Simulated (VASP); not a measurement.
Crystal: CaO.

```
Ca O
1.0
     0.00000    2.40356    2.40356
     2.40356    0.00000    2.40356
     2.40356    2.40356    0.00000
Ca O
1 1
Direct
  0.00000 0.00000 0.00000
  0.50000 0.50000 0.50000
```

Base run:

| Quantity | Value |
| --- | --- |
| Program | VASP 6.6.1 |
| Functional | PBEsol |
| Potentials or basis | VASP PAW PBE potentials, release 64 (Ca_sv, O) |
| Cutoff | 600 eV |
| k mesh | 8 × 8 × 8 |
| Occupations | gaussian, width 0.1 eV |
| Spin | no spin polarisation |

Its results: band gap on the k mesh 3.54 eV (least direct gap 3.91 eV); pressure -2.3 GPa.

**Question.** After a change of settings the same cell gave: band gap on the k mesh 3.72 eV (least direct gap 4.09 eV); pressure 4.9 GPa. Which change was it?
A. occupations from gaussian, width 0.1 eV to methfessel-paxton, width 0.1 eV
B. functional from PBEsol to revPBE
C. functional from PBEsol to PBE; occupations from gaussian, width 0.1 eV to gaussian, width 0.01 eV
D. functional from PBEsol to PBE

**Answer.** B.

revPBE binds less tightly than PBEsol, so the same cell stands under more pressure.

Caveats: the PAW data sets were made with another functional, which shifts forces and pressure a little; the cell stands under pressure (at least some runs).

Time and hardware: 6 timed runs behind this (inputs of 2 atoms) took 15 to 21 s of wall time each (median 15 s), on one MPI rank of Intel Xeon Platinum 8259CL (Skylake/Cascade Lake). For example: PBE single point (2 runs), 15 s each; PBEsol single point (2 runs), 15 to 16 s each; revPBE single point, 16 s. Each time covers all that its run computed. The hosts were shared with other jobs, which can slow a run.
